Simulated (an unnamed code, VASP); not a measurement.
# Two plane-wave programs on Te2W

```
Te W
1.0
     3.46398    0.00000    0.00000
    -1.73199    2.99990    0.00000
     0.00000    0.00000   25.46000
Te W
2 1
Direct
  0.33333 0.66667 0.56138
  0.33333 0.66667 0.70438
  0.66667 0.33333 0.63298
```

Alike in both runs: task single point; functional PBEsol; k mesh 12 × 12 × 1; occupations gaussian, width 0.04 eV; non-collinear spin, spin-orbit coupling.

```csv
,VASP,unnamed code
version,VASP 6.6.1,unnamed code
potentials or method,"VASP PAW PBE potentials, release 64 (Te, W_sv)","plane waves, PAW"
plane-wave cutoff (eV),400,420
valence electrons in the cell,26,46
```

VASP gave:

* rms of the force components (eV/Å): 0.065

What did the unnamed code give for the same quantities?

rms of the force components (eV/Å): 0.041.

VASP's potentials were made for PBE, not for PBEsol, and the unnamed code warns of the same on its side. VASP's potentials hold 26 valence electrons a cell and the unnamed code's 46, so a difference there can come from the potentials and not from the codes. The unnamed code's warnings: xc potential rough in thin density.

Time and hardware:

|  | VASP | unnamed code |
| --- | --- | --- |
| wall time | not given | 30 s |
| run on | 1 core | 2 threads |
| processor | Intel Xeon 8259CL | Intel Xeon 6975P-C (Granite Rapids) |
| launch command | `mpirun -np 1 vasp_ncl > vasp.out` | `dft run input.yaml --threads 2 --pin off --max-ram 5120MiB --backend cpu --events-out ev --progress --plain --runs-dir out` |

Each run was timed once on a shared host, so it is rough. A time includes anything else that the run computed. The unnamed code was a development build.
